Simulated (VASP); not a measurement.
Write the native input for VASP 6.6.1 that does the following.

```
Task                   : single point
Functional             : PBE
Potentials or basis    : VASP PAW PBE potentials, release 64 (Ti_sv, B)
Cutoff                 : 500 eV
k mesh                 : 12 × 12 × 10
Occupations            : gaussian, width 0.1 eV
Spin                   : no spin polarisation
Dipole correction      : no
Further INCAR settings : ALGO = Normal; EDIFF = 1e-06; NBANDS = 16
```

The structure of TiB2 lies in POSCAR:

```
TiB2
1.0
    3.0292000000      0.0000000000      0.0000000000
   -1.5146000000      2.6233641531      0.0000000000
    0.0000000000      0.0000000000      3.2284000000
Ti B
1 2
Direct
    0.0000000000      0.0000000000      0.0000000000
    0.3333333333      0.6666666667      0.5000000000
    0.6666666667      0.3333333333      0.5000000000
```

The input as run:

INCAR

```
SYSTEM = TiB2
PREC = Accurate
ENCUT = 500
EDIFF = 1E-6
ISMEAR = 0
SIGMA = 0.1
LREAL = .False.
LASPH = .True.
NELM = 120
ALGO = Normal
ISIF = 2
LWAVE = .False.
LCHARG = .False.
GGA = PE
NBANDS = 16
GGA_COMPAT = .False.
```

KPOINTS

```
regular mesh
0
Gamma
  12 12 10
  0 0 0
```

Potentials or basis: VASP PAW PBE potentials, release 64 (Ti_sv, B).

Run with:

```sh
$ cat potpaw_PBE.64/Ti_sv/POTCAR potpaw_PBE.64/B/POTCAR > POTCAR
$ mpirun -np 1 vasp_std > vasp.out
```

Results of the run:

The pressure is 0.5 GPa. The band gap on the k mesh is zero (bands 9 and 10 overlap by 0.57 eV).

It took 24 s on 1 thread of Intel Xeon 8481C, on a shared host, peak memory 0.17 GiB.
